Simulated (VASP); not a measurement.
# Mn (P6_3/mmc) in VASP: notebook

The runs below take Mn through single point, with RPBE.

All numbers are computed with VASP 6.6.1; they aren't measurements. Logs are shortened: lines on timing, memory, paths and dates and some standing lists are left out, and cuts for length are marked.

## (1) The cell of the first run

The structure is hexagonal, space group P6_3/mmc (No. 194). Conventional cell: a = 2.541 Å, b = 2.541 Å, c = 8.256 Å, α = 90.00°, β = 90.00°, γ = 120.00°. Within 3.3 Å of Mn (site symmetry -3m) lie 12 Mn at 2.53 to 2.54 Å. Within 3.3 Å of Mn (site symmetry -6m2) lie 12 Mn at 2.53 to 2.54 Å.

This isn't the form of Mn at room conditions, which is a 58-atom cubic cell.

## (2) Single point, RPBE, collinear spin, ferrimagnetic start (11.54 Å³/atom)

INCAR reads:

```
SYSTEM = Mn
PREC = Accurate ; ENCUT = 520
EDIFF = 1E-6 ; ISMEAR = -1
SIGMA = 0.05 ; LREAL = .False.
LASPH = .True. ; NELM = 150
ALGO = Normal ; ISIF = 2
LWAVE = .False. ; LCHARG = .False.
ISPIN = 2 ; MAGMOM = 0.929 0.929 -0.848 -0.848
LORBIT = 11 ; LMAXMIX = 4
GGA = RP ; NBANDS = 38
```

KPOINTS reads:

```
regular mesh
0
Gamma
  16 16 5
  0 0 0
```

POSCAR reads:

```
Mn
1.0
    2.5412215981      0.0000000000      0.0000000000
   -1.2706107990      2.2007624606      0.0000000000
    0.0000000000      0.0000000000      8.2556516409
Mn
4
Direct
    1.0000000000      1.0000000000      0.0000000000
    1.0000000000      1.0000000000      0.5000000000
    0.3333333333      0.6666666667      0.2500000000
    0.6666666667      0.3333333333      0.7500000000
```

Potentials or basis: VASP PAW PBE potentials, release 64 (Mn_pv).

Command:

```sh
$ cat potpaw_PBE.64/Mn_pv/POTCAR > POTCAR
$ mpirun -np 1 vasp_std > vasp.out
```

OUTCAR:

```text
SYSTEM = Mn
   PREC = Accurate
   ENCUT = 520
   EDIFF = 1E-6
   ISMEAR = -1
   LREAL = .False.
   LASPH = .True.
   NELM = 150
   ISIF = 2
   ISPIN = 2
   LORBIT = 11
   GGA = RP

 ion  position               nearest neighbor table
   1  0.000  0.000  0.000-   3 2.53   4 2.53   3 2.53   4 2.53   4 2.53   3 2.53
   2  0.000  0.000  0.500-   3 2.53   4 2.53   3 2.53   4 2.53   4 2.53   3 2.53
   3  0.333  0.667  0.250-   1 2.53   2 2.53   1 2.53   2 2.53   1 2.53   2 2.53
   4  0.667  0.333  0.750-   1 2.53   2 2.53   1 2.53   2 2.53   1 2.53   2 2.53

  LATTYP: Found a hexagonal cell.
 ALAT       =     2.5412215981
 C/A-ratio  =     3.2486941112

  Lattice vectors:

 A1 = (   2.5412215981,   0.0000000000,   0.0000000000)
 A2 = (  -1.2706107990,   2.2007624606,   0.0000000000)
 A3 = (   0.0000000000,   0.0000000000,   8.2556516409)

Analysis of symmetry for initial positions (statically):
=====================================================================
 Subroutine PRICEL returns:
 Original cell was already a primitive cell.

 Routine SETGRP: Setting up the symmetry group for a
 hexagonal supercell.

 Subroutine GETGRP returns: Found 24 space group operations
 (whereof 12 operations were pure point group operations)
 out of a pool of 24 trial point group operations.

The static configuration has the point symmetry D_3d.
 The point group associated with its full space group is D_6h.

Analysis of symmetry for dynamics (positions and initial velocities):
=====================================================================
 Subroutine PRICEL returns:
 Original cell was already a primitive cell.

 Routine SETGRP: Setting up the symmetry group for a
 hexagonal supercell.

 Subroutine GETGRP returns: Found 24 space group operations
 (whereof 12 operations were pure point group operations)
 out of a pool of 24 trial point group operations.

The dynamic configuration has the point symmetry D_3d.
 The point group associated with its full space group is D_6h.

Analysis of structural, dynamic, and magnetic symmetry:
=====================================================================
 Subroutine PRICEL returns:
 Original cell was already a primitive cell.

 Routine SETGRP: Setting up the symmetry group for a
 hexagonal supercell.

 Subroutine GETGRP returns: Found 24 space group operations
 (whereof 12 operations were pure point group operations)
 out of a pool of 24 trial point group operations.

The overall configuration has the point symmetry D_3d.
 The point group associated with its full space group is D_6h.

 Subroutine INISYM returns: Found 24 space group operations
 (whereof 12 operations are pure point group operations),
 and found     1 'primitive' translations

----------------------------------------------------------------------------------------

                                     Primitive cell

  volume of cell :      46.1708

  direct lattice vectors                    reciprocal lattice vectors
     2.541221598  0.000000000  0.000000000     0.393511530  0.227193988  0.000000000
    -1.270610799  2.200762461  0.000000000     0.000000000  0.454387976  0.000000000
     0.000000000  0.000000000  8.255651641     0.000000000  0.000000000  0.121129142

  length of vectors
     2.541221598  2.541221598  8.255651641     0.454387976  0.454387976  0.121129142

  position of ions in fractional coordinates (direct lattice)
     0.000000000  0.000000000  0.000000000
     0.000000000  0.000000000  0.500000000
     0.333333333  0.666666667  0.250000000
     0.666666667  0.333333333  0.750000000

  ion indices of the primitive-cell ions
   primitive index   ion index
                 1           1
                 2           2
                 3           3
                 4           4

----------------------------------------------------------------------------------------

 KPOINTS: regular mesh

Automatic generation of k-mesh.
 Grid dimensions read from file:
 generate k-points for:   16   16    5

 Generating k-lattice:

  Cartesian coordinates                     Fractional coordinates (reciprocal lattice)
     0.024594471  0.014199624  0.000000000     0.062500000  0.000000000  0.000000000
     0.000000000  0.028399248  0.000000000     0.000000000  0.062500000  0.000000000
     0.000000000  0.000000000  0.024225828     0.000000000  0.000000000  0.200000000

  Length of vectors
     0.028399248  0.028399248  0.024225828

  Shift w.r.t. Gamma in fractional coordinates (k-lattice)
     0.000000000  0.000000000  0.000000000

 Subroutine IBZKPT returns following result:
 ===========================================

 Found     90 irreducible k-points:

 Following reciprocal coordinates:
            Coordinates               Weight
  0.000000  0.000000  0.000000      1.000000
  0.062500 -0.000000  0.000000      6.000000
  0.125000 -0.000000  0.000000      6.000000
  0.187500 -0.000000  0.000000      6.000000
  0.250000 -0.000000  0.000000      6.000000
  0.312500  0.000000  0.000000      6.000000
[... 16 lines left out ...]
  0.187500  0.187500  0.000000      6.000000
  0.250000  0.187500  0.000000     12.000000
 [... further k-points ...]
   k-points           NKPTS =     90   k-points in BZ     NKDIM =     90   number of bands    NBANDS=     38
   number of dos      NEDOS =    301   number of ions     NIONS =      4
   total plane-waves  NPLWV =  25600
   dimension x,y,z NGX =    20 NGY =   20 NGZ =   64
   dimension x,y,z NGXF=    40 NGYF=   40 NGZF=  128
   ions per type =               4
   NGX,Y,Z   is equivalent  to a cutoff of  13.08, 13.08, 12.89 a.u.
   NGXF,Y,Z  is equivalent  to a cutoff of  26.17, 26.17, 25.78 a.u.
 SYSTEM =  Mn
   PREC   = accura    normal or accurate (medium, high low for compatibility)
   ISTART =      0    job   : 0-new  1-cont  2-samecut
   ICHARG =      2    charge: 1-file 2-atom 10-const
   ISPIN  =      2    spin polarized calculation?
   LNONCOLLINEAR =      F non collinear calculations
   LSORBIT =      F    spin-orbit coupling
   LASPH  =      T    aspherical Exc in radial PAW
   ENCUT  =  520.0 eV  38.22 Ry    6.18 a.u.   4.72  4.72 15.35*2*pi/ulx,y,z
   NELM   =    150;   NELMIN=  2; NELMDL= -5     # of ELM steps
   EDIFF  = 0.1E-05   stopping-criterion for ELM
   LREAL  =      F    real-space projection
   EDIFFG = 0.1E-04   stopping-criterion for IOM
   NSW    =      0    number of steps for IOM
   IBRION =     -1    ionic relax: 0-MD 1-quasi-New 2-CG
   NFREE  =      0    steps in history (QN), initial steepest desc. (CG)
   ISIF   =      2    stress and relaxation
   ISYM   =      2    0-nonsym 1-usesym 2-fastsym
   POTIM  = 0.5000    time-step for ionic-motion
   TEBEG  =    0.0;   TEEND  =   0.0 temperature during run
   PSTRESS=    0.0 pullay stress
   NELECT =      52.0000    total number of electrons
   NUPDOWN=      -1.0000    fix difference up-down
   EMIN   =  10.00;   EMAX   =-10.00  energy-range for DOS
   EFERMI =   0.00;   METHOD = LEGACY
   ISMEAR =    -1;   SIGMA  =   0.05  broadening in eV -4-tet -1-fermi 0-gaus
   EFERMI_NEDOS =   21; number of points for ismear=-14 and -15
   IALGO  =     38    algorithm
   IMIX   =      4    mixing-type and parameters
     AMIX     =   0.40;   BMIX     =  1.00
     AMIX_MAG =   1.60;   BMIX_MAG =  1.00
  volume/ion in A,a.u.               =      11.54        77.89
  Fermi-wavevector in a.u.,A,eV,Ry     =   1.703283  3.218739 39.472875  2.901174
  Thomas-Fermi vector in A             =   2.782898
   LORBIT       =     11    0 simple, 1 ext, 2 COOP (PROOUT), +10 PAW based schemes
   GGA     = RP    functional components
   LHFCALC =     F    Hartree Fock is set to
   AEXX    =    0.0000 exact exchange contribution
   IVDW    =     0    specifies the selected vdW correction
   LEPSILON=     F    determine dielectric tensor
   LRPA    =     F    only Hartree local field effects (RPA)
 spin polarized calculation
  energy-cutoff  :      520.00
  volume of cell :       46.17
 maximum number of plane-waves:      1261
 NGX is ok and might be reduce to    20

 number of electron      51.9999977 magnetization       0.1006194

 Free energy of the ion-electron system (eV)
  ---------------------------------------------------
  ext. energy  EPLUGINS =         0.00000000
  ---------------------------------------------------
  free energy    TOTEN  =       -33.60516662 eV

  energy without entropy =      -33.56655713  energy(sigma->0) =      -33.58586187

 E-fermi :   9.6637     XC(G=0): -13.4496

 val. band max:        9.6609548536   @ k =   0.3125   0.3125   0.2000
 cond. band min:       9.6636956778   @ k =   0.0000   0.0000   0.2000
 fundamental gap:      0.0027408241
 Fermi energy:         9.6636771651

 spin component 1

 k-point     1 :       0.0000    0.0000    0.0000
  band No.  band energies     occupation
      1     -39.0522      1.00000
      2     -38.9945      1.00000
      3     -38.6568      1.00000
      4     -38.6568      1.00000
      5     -38.6555      1.00000
      6     -38.6555      1.00000
[... 30 lines left out ...]
     37      18.0768      0.00000
     38      25.3244      0.00000
[... 941 lines left out ...]
     37      18.5957      0.00000
     38      20.5052      0.00000

 [... further k-points ...]

 spin component 2

 k-point     1 :       0.0000    0.0000    0.0000
  band No.  band energies     occupation
      1     -39.0673      1.00000
      2     -39.0122      1.00000
      3     -38.6229      1.00000
      4     -38.6229      1.00000
      5     -38.6217      1.00000
      6     -38.6217      1.00000
[... 30 lines left out ...]
     37      18.0723      0.00000
     38      25.2290      0.00000
[... 941 lines left out ...]
     37      18.6089      0.00000
     38      20.4888      0.00000

 [... further k-points ...]

------------------------ aborting loop because EDIFF is reached ----------------------------------------

  FORCE on cell =-STRESS in cart. coord.  units (eV):
  Direction    XX          YY          ZZ          XY          YZ          ZX
  --------------------------------------------------------------------------------------
  -------------------------------------------------------------------------------------
  Total       -1.7321021     -1.7321021     -1.3525237     -0.0000000      0.0000000     -0.0000000
  in kB      -60.1058866    -60.1058866    -46.9340915     -0.0000000      0.0000000     -0.0000000
  external PRESSURE =     -55.7152882 kB  Pullay stress =       0.0000000 kB

 VOLUME and BASIS-vectors are now :
 -----------------------------------------------------------------------------
  energy-cutoff  :      520.00
  volume of cell :       46.17
      direct lattice vectors                 reciprocal lattice vectors
     2.541221598  0.000000000  0.000000000     0.393511530  0.227193988  0.000000000
    -1.270610799  2.200762461  0.000000000     0.000000000  0.454387976  0.000000000
     0.000000000  0.000000000  8.255651641     0.000000000  0.000000000  0.121129142

 POSITION                                       TOTAL-FORCE (eV/Angst)
 -----------------------------------------------------------------------------------
      0.00000      0.00000      0.00000         0.000000      0.000000      0.000000
      0.00000      0.00000      4.12783         0.000000      0.000000      0.000000
     -0.00000      1.46717      2.06391         0.000000     -0.000000     -0.000000
      1.27061      0.73359      6.19174        -0.000000      0.000000     -0.000000
 -----------------------------------------------------------------------------------
    total drift:                                0.000000     -0.000000      0.000000

  FREE ENERGIE OF THE ION-ELECTRON SYSTEM (eV)
  ---------------------------------------------------
  free  energy   TOTEN  =       -33.6051666182 eV

  energy  without entropy=      -33.5665571312  energy(sigma->0) =      -33.58586187

 total charge

# of ion       s       p       d       tot
------------------------------------------
    1        0.400   6.353   5.096  11.848
    2        0.400   6.353   5.096  11.848
    3        0.400   6.354   5.089  11.842
    4        0.400   6.354   5.089  11.842
--------------------------------------------------
tot          1.599  25.414  20.369  47.381

 magnetization (x)

# of ion       s       p       d       tot
------------------------------------------
    1        0.009   0.014   1.219   1.242
    2        0.009   0.014   1.219   1.242
    3       -0.008  -0.019  -1.165  -1.191
    4       -0.008  -0.019  -1.165  -1.191
--------------------------------------------------
tot          0.002  -0.008   0.108   0.102
```

Run time: 7.8 min. Hardware: 1 thread of Intel Xeon 8481C, shared host; peak memory 0.32 GiB.

Results:

- Free energy: -33.6052 eV
- Pressure: -5.6 GPa
- Net moment: 0.10 μB per cell
- Site moments: Mn +1.24, -1.19 (each value once) μB
- Valence electrons inside the program's atomic spheres: Mn 11.85, 11.84 (each value once)

Stress tensor (GPa, compression positive):
```
-6.01  0.00  0.00
 0.00 -6.01  0.00
 0.00  0.00 -4.69
```

Caveat: the cell stands under tension; the PAW data sets were made with another functional, which shifts forces and pressure a little.

(Continued in part 2 of 2.)
